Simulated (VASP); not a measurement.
A run of VASP 6.6.1:

Contents of INCAR:

```
SYSTEM = CrNCl
ALGO = Normal
EDIFF = 1E-6
ENCUT = 700
GGA = PE
GGA_COMPAT = .FALSE.
ISIF = 2
ISMEAR = 0
ISPIN = 2
LASPH = .TRUE.
LCHARG = .FALSE.
LMAXMIX = 4
LORBIT = 11
LREAL = .FALSE.
LWAVE = .FALSE.
MAGMOM = 3 0 0
NBANDS = 24
NELM = 200
PREC = Accurate
SIGMA = 0.1
```

File KPOINTS:

```
k-points
0
G
  6 6 6
  0 0 0
```

Contents of POSCAR:

```
CrNCl
1.0
    3.7779928800      0.0000000000      0.0000000000
   -1.8889964400      3.2718378100      0.0000000000
    0.0000000000      0.0000000000      3.7040724900
Cr N Cl
1 1 1
Direct
    0.3333333300      0.6666666700      0.5000000000
    0.0000000000      0.0000000000      0.5000000000
    0.6666666700      0.3333333300      0.0000000000
```

Potentials or basis: VASP PAW PBE potentials, release 64 (Cr_sv, N, Cl).

Command:

```console
$ cat potpaw_PBE.64/Cr_sv/POTCAR potpaw_PBE.64/N/POTCAR potpaw_PBE.64/Cl/POTCAR > POTCAR
$ mpirun -np 1 vasp_std > vasp.out
```

Hardware: 1 thread of Intel(R) Xeon(R) Platinum 8488C (Sapphire Rapids) (shared host).

Problem. How long does it take, and how much memory?

Solution. It took 110 s on 1 thread of Intel(R) Xeon(R) Platinum 8488C (Sapphire Rapids), with other jobs on the host, peak memory 0.26 GiB. Counts: scf iterations 17, k points 28.
